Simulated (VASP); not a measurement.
# NiO (Fm-3m) in VASP: further runs, part 2 of 2

VASP 6.6.1.

## 3. Single point, PBEsol, collinear spin, ferromagnetic start (9.59 Å³/atom)

This run uses another cell than the first one, of 9.59 Å³/atom.

Contents of INCAR:

```
  PREC = Accurate
  ENCUT = 520
  EDIFF = 1E-7
  ISMEAR = 0
  SIGMA = 0.1
  LREAL = F
  LASPH = T
  NELM = 150
  ALGO = Normal
  ISIF = 2
  LWAVE = F
  LCHARG = T
  ISPIN = 2
  MAGMOM = 1.14 0.2
  LORBIT = 11
  LMAXMIX = 4
  GGA = PS
  LELF = T
  LVHAR = T
  NBANDS = 19
```

Contents of KPOINTS:

```
Automatic mesh
0
Gamma
  18 18 18
```

Contents of POSCAR:

```
NiO
1.0
    0.0000000000      2.1244900133      2.1244900133
    2.1244900133      0.0000000000      2.1244900133
    2.1244900133      2.1244900133      0.0000000000
Ni O
1 1
Direct
    0.0000000000      0.0000000000      0.0000000000
    0.5000000000      0.5000000000      0.5000000000
```

Potentials or basis: VASP PAW PBE potentials, release 64 (Ni, O).

Run with:

```
$ cat potpaw_PBE.64/Ni/POTCAR potpaw_PBE.64/O/POTCAR > POTCAR
$ mpirun -np 1 vasp_std > vasp.out
```

OUTCAR:

```text
PREC = Accurate
   ENCUT = 520
   EDIFF = 1E-7
   ISMEAR = 0
   LREAL = F
   LASPH = T
   NELM = 150
   ISIF = 2
   ISPIN = 2
   LORBIT = 11
   GGA = PS

 ion  position               nearest neighbor table
   1  0.000  0.000  0.000-   2 2.12   2 2.12   2 2.12   2 2.12   2 2.12   2 2.12
   2  0.500  0.500  0.500-   1 2.12   1 2.12   1 2.12   1 2.12   1 2.12   1 2.12

  LATTYP: Found a face centered cubic cell.
 ALAT       =     4.2489800266

  Lattice vectors:

 A1 = (   0.0000000000,   2.1244900133,   2.1244900133)
 A2 = (   2.1244900133,   0.0000000000,   2.1244900133)
 A3 = (   2.1244900133,   2.1244900133,   0.0000000000)

Analysis of symmetry for initial positions (statically):
=====================================================================
 Subroutine PRICEL returns:
 Original cell was already a primitive cell.

 Routine SETGRP: Setting up the symmetry group for a
 face centered cubic supercell.

 Subroutine GETGRP returns: Found 48 space group operations
 (whereof 48 operations were pure point group operations)
 out of a pool of 48 trial point group operations.

The static configuration has the point symmetry O_h .

Analysis of symmetry for dynamics (positions and initial velocities):
=====================================================================
 Subroutine PRICEL returns:
 Original cell was already a primitive cell.

 Routine SETGRP: Setting up the symmetry group for a
 face centered cubic supercell.

 Subroutine GETGRP returns: Found 48 space group operations
 (whereof 48 operations were pure point group operations)
 out of a pool of 48 trial point group operations.

The dynamic configuration has the point symmetry O_h .

Analysis of structural, dynamic, and magnetic symmetry:
=====================================================================
 Subroutine PRICEL returns:
 Original cell was already a primitive cell.

 Routine SETGRP: Setting up the symmetry group for a
[... 148 lines left out ...]
  ext. energy  EPLUGINS =         0.00000000
  ---------------------------------------------------
  free energy    TOTEN  =       -12.31099683 eV

  energy without entropy =      -12.30378400  energy(sigma->0) =      -12.30739041

 E-fermi :   6.9613     XC(G=0): -12.6402

 val. band max:        6.9611587411   @ k =   0.3889   0.1111   0.0556
 cond. band min:       6.9624471082   @ k =   0.5000   0.3889   0.0556
 fundamental gap:      0.0012883671
 Fermi energy:         6.9612674264

 spin component 1

 k-point     1 :       0.0000    0.0000    0.0000
  band No.  band energies     occupation
      1     -12.8926      1.00000
      2       4.1362      1.00000
      3       4.1362      1.00000
      4       4.1362      1.00000
      5       4.1459      1.00000
      6       4.1459      1.00000
[... 517 lines left out ...]
     18      36.1816      0.00000
     19      37.1813      0.00000

 [... further k-points ...]

 spin component 2

 k-point     1 :       0.0000    0.0000    0.0000
  band No.  band energies     occupation
      1     -12.4839      1.00000
      2       4.6112      1.00000
      3       4.6112      1.00000
      4       4.6112      1.00000
      5       5.4007      1.00000
      6       5.4007      1.00000
[... 517 lines left out ...]
     18      36.6462      0.00000
     19      37.7049      0.00000

 [... further k-points ...]

------------------------ aborting loop because EDIFF is reached ----------------------------------------

  FORCE on cell =-STRESS in cart. coord.  units (eV):
  Direction    XX          YY          ZZ          XY          YZ          ZX
  --------------------------------------------------------------------------------------
  -------------------------------------------------------------------------------------
  Total       -1.8004686     -1.8004686     -1.8004686     -0.0000000      0.0000000     -0.0000000
  in kB     -150.4187819   -150.4187819   -150.4187819     -0.0000000      0.0000000     -0.0000000
  external PRESSURE =    -150.4187819 kB  Pullay stress =       0.0000000 kB

 VOLUME and BASIS-vectors are now :
 -----------------------------------------------------------------------------
  energy-cutoff  :      520.00
  volume of cell :       19.18
      direct lattice vectors                 reciprocal lattice vectors
     0.000000000  2.124490013  2.124490013    -0.235350600  0.235350600  0.235350600
     2.124490013  0.000000000  2.124490013     0.235350600 -0.235350600  0.235350600
     2.124490013  2.124490013  0.000000000     0.235350600  0.235350600 -0.235350600

 POSITION                                       TOTAL-FORCE (eV/Angst)
 -----------------------------------------------------------------------------------
      0.00000      0.00000      0.00000        -0.000000      0.000000     -0.000000
      2.12449      2.12449      2.12449         0.000000     -0.000000      0.000000
 -----------------------------------------------------------------------------------
    total drift:                                0.000000     -0.000000     -0.000000

  FREE ENERGIE OF THE ION-ELECTRON SYSTEM (eV)
  ---------------------------------------------------
  free  energy   TOTEN  =       -12.3109968289 eV

  energy  without entropy=      -12.3037840002  energy(sigma->0) =      -12.30739041

 total charge

# of ion       s       p       d       tot
------------------------------------------
    1        0.318   0.369   8.236   8.923
    2        1.554   3.361   0.000   4.914
--------------------------------------------------
tot          1.872   3.729   8.236  13.838

 magnetization (x)

# of ion       s       p       d       tot
------------------------------------------
    1        0.010   0.014   1.310   1.334
    2        0.025   0.220   0.000   0.245
--------------------------------------------------
tot          0.036   0.234   1.310   1.579
```

OSZICAR:

```text
N       E                     dE             d eps       ncg     rms          rms(c)
DAV:   1     0.841604647058E+02    0.84160E+02   -0.69527E+03 15727   0.102E+03
DAV:   2    -0.913306408160E+01   -0.93294E+02   -0.80926E+02 15401   0.233E+02
DAV:   3    -0.144953882276E+02   -0.53623E+01   -0.50840E+01 17054   0.565E+01
DAV:   4    -0.145462028307E+02   -0.50815E-01   -0.50748E-01 16511   0.538E+00
DAV:   5    -0.145470055195E+02   -0.80269E-03   -0.80261E-03 16751   0.678E-01    0.140E+01
DAV:   6    -0.140655422025E+02    0.48146E+00   -0.13193E+01 19268   0.611E+01    0.191E+01
DAV:   7    -0.123759788062E+02    0.16896E+01   -0.57469E+00 18977   0.509E+01    0.552E+00
DAV:   8    -0.123048243510E+02    0.71154E-01   -0.26401E-01 19321   0.836E+00    0.297E+00
DAV:   9    -0.123103683550E+02   -0.55440E-02   -0.32398E-02 20619   0.232E+00    0.793E-01
DAV:  10    -0.123108371267E+02   -0.46877E-03   -0.41667E-03 17121   0.755E-01    0.274E-01
DAV:  11    -0.123109733019E+02   -0.13618E-03   -0.41727E-04 20504   0.360E-01    0.155E-01
DAV:  12    -0.123109676729E+02    0.56291E-05   -0.19912E-04 20068   0.300E-01    0.755E-02
DAV:  13    -0.123110033081E+02   -0.35635E-04   -0.73805E-05 18960   0.160E-01    0.334E-02
DAV:  14    -0.123109965877E+02    0.67204E-05   -0.20998E-05 20132   0.738E-02    0.627E-03
DAV:  15    -0.123109969540E+02   -0.36634E-06   -0.28221E-06 18859   0.158E-02    0.161E-03
DAV:  16    -0.123109968266E+02    0.12744E-06   -0.95823E-08  9195   0.452E-03    0.115E-03
DAV:  17    -0.123109968289E+02   -0.23292E-08   -0.60853E-08  7767   0.497E-03
   1 F= -.12310997E+02 E0= -.12307390E+02  d E =-.721283E-02  mag=     1.6206
```

Run time: 1.9 min. Hardware: 1 thread of Intel Xeon 8481C, shared host; peak memory 0.23 GiB.

Results:

```yaml
Free_energy: -12.3110 eV
Pressure: -15.0 GPa
Net_moment: 1.62 μB per cell
Site_moments: Ni +1.33; O +0.24 μB
Valence_electrons_inside_the_program's_atomic_spheres: Ni 8.92; O 4.91
```

Levels at points of the mesh, in eV from the Fermi level:
Spin up:
```csv
k point,band 7,band 8,band 9,band 10,band 11,band 12
"(0.00, 0.00, 0.00)",-2.39,-2.39,-2.39,1.22,17.50,18.44
"(0.50, 0.00, 0.00)",-1.27,0.33,0.33,5.38,9.42,13.59
"(0.50, 0.50, 0.00)",-2.03,-1.46,-1.46,5.77,10.13,11.92
```
Spin down:
| k point | band 4 | band 5 | band 6 | band 7 | band 8 | band 9 | band 10 | band 11 |
| --- | --- | --- | --- | --- | --- | --- | --- | --- |
| (0.00, 0.00, 0.00) | -2.35 | -1.56 | -1.56 | -1.56 | -0.65 | -0.65 | 1.54 | 17.45 |
| (0.50, 0.00, 0.00) | -4.54 | -0.75 | -0.75 | -0.40 | 2.00 | 2.00 | 5.54 | 9.91 |
| (0.50, 0.50, 0.00) | -3.63 | -2.48 | -0.54 | -0.54 | -0.27 | 0.19 | 6.19 | 10.46 |

Caveat: the cell stands under tension; the PAW data sets were made with another functional, which shifts forces and pressure a little; a cell with one magnetic atom can't hold antiferromagnetic order, which such compounds often take; semilocal functionals often make such compounds metallic where correlation or magnetic order opens a gap, which also shifts bond lengths.

## 4. Single point, PBEsol, collinear spin, ferromagnetic start

This run uses another cell than the first one, of 8.65 Å³/atom.

Contents of INCAR:

```
SYSTEM = NiO
PREC     = Accurate       ! precision mode
ENCUT    = 600            ! plane-wave cutoff, eV
EDIFF    = 1E-6           ! SCF threshold, eV
ISMEAR   = 0              ! smearing method
SIGMA    = 0.1            ! smearing width, eV
LREAL    = .FALSE.        ! projectors in reciprocal space
LASPH    = .TRUE.         ! aspherical terms in the spheres
NELM     = 200            ! most SCF steps
ALGO     = Normal         ! electronic algorithm
ISIF     = 2              ! what is computed and relaxed
LWAVE    = .FALSE.        ! write WAVECAR
LCHARG   = .TRUE.         ! write CHGCAR
ISPIN    = 2              ! spin polarisation
MAGMOM   = 1.01 0.17      ! initial moments
LORBIT   = 11             ! projections on sites
LMAXMIX  = 4              ! l up to which the mixer works
GGA      = PS             ! functional
LELF     = .TRUE.         ! ELF
LVHAR    = .TRUE.       
NBANDS   = 19             ! bands
GGA_COMPAT= .FALSE.
```

Contents of KPOINTS:

```
regular mesh
0
G
  8 8 8
  0 0 0
```

Contents of POSCAR:

```
NiO
1.0
    0.0000000000      2.0529280984      2.0529280984
    2.0529280984      0.0000000000      2.0529280984
    2.0529280984      2.0529280984      0.0000000000
Ni O
1 1
Direct
    0.0000000000      0.0000000000      0.0000000000
    0.5000000000      0.5000000000      0.5000000000
```

Run with:

```
$ cat potpaw_PBE.64/Ni/POTCAR potpaw_PBE.64/O/POTCAR > POTCAR
$ mpirun -np 1 vasp_std > vasp.out
```

Run time: 30 s. Hardware: 1 thread of Intel Xeon 8481C, shared host; peak memory 0.16 GiB.

Results (log left out):

```
Free energy                                           : -12.4105 eV
Pressure                                              : -1.1 GPa
Net moment                                            : 0.78 μB per cell
Site moments                                          : Ni +0.66; O +0.10 μB
Valence electrons inside the program's atomic spheres : Ni 9.15; O 4.94
```

Levels at points of the mesh, in eV from the Fermi level:
Spin up:
```csv
k point,band 7,band 8,band 9,band 10,band 11,band 12
"(0.00, 0.00, 0.00)",-2.30,-2.30,-2.30,1.75,17.75,19.25
"(0.50, 0.00, 0.00)",-0.97,0.92,0.92,5.54,10.37,14.26
"(0.50, 0.50, 0.00)",-1.26,-1.11,-1.11,6.49,10.70,12.42
```
Spin down:
```
           k point  band 5  band 6  band 7  band 8  band 9  band 10  band 11  band 12
(0.00, 0.00, 0.00)   -1.89   -1.89   -1.89   -1.27   -1.27     1.91    17.74    19.37
(0.50, 0.00, 0.00)   -0.93   -0.93   -0.54    1.76    1.76     5.63    10.60    14.40
(0.50, 0.50, 0.00)   -3.01   -0.82   -0.65   -0.65   -0.17     6.70    10.86    12.58
```

Caveat: the PAW data sets were made with another functional, which shifts forces and pressure a little; a cell with one magnetic atom can't hold antiferromagnetic order, which such compounds often take; semilocal functionals often make such compounds metallic where correlation or magnetic order opens a gap, which also shifts bond lengths. With open d or f shells a metallic result of PBEsol can be an artefact of self-interaction; +U or a hybrid may open a gap.

## 5. The runs side by side

```tsv
cell	k mesh	cutoff (eV)	gap on the mesh (eV)	pressure (GPa)	moment (μB)
a = 2.968 Å, angles 60.0°, 2 atoms	18 × 18 × 18	520	none	-10.0	1.49
a = 3.004 Å, angles 60.0°, 2 atoms	18 × 18 × 18	520	none	-15.0	1.62
a = 2.903 Å, angles 60.0°, 2 atoms	8 × 8 × 8	600	none	-1.1	0.78
```

Alike in all rows: task single point; level PBEsol; potentials or basis VASP PAW PBE potentials, release 64 (Ni, O); spin collinear, ferromagnetic start; smearing gaussian 0.1 eV.

Caveats: the PAW data sets were made with another functional, which shifts forces and pressure a little; a cell with one magnetic atom can't hold antiferromagnetic order, which such compounds often take; semilocal functionals often make such compounds metallic where correlation or magnetic order opens a gap, which also shifts bond lengths; the cell stands under tension (at least some runs).

Total energies depend on the potentials used, so only differences within one code and one set of settings carry meaning.

The gap in the log of VASP goes by the Fermi energy; the results here count the filled bands.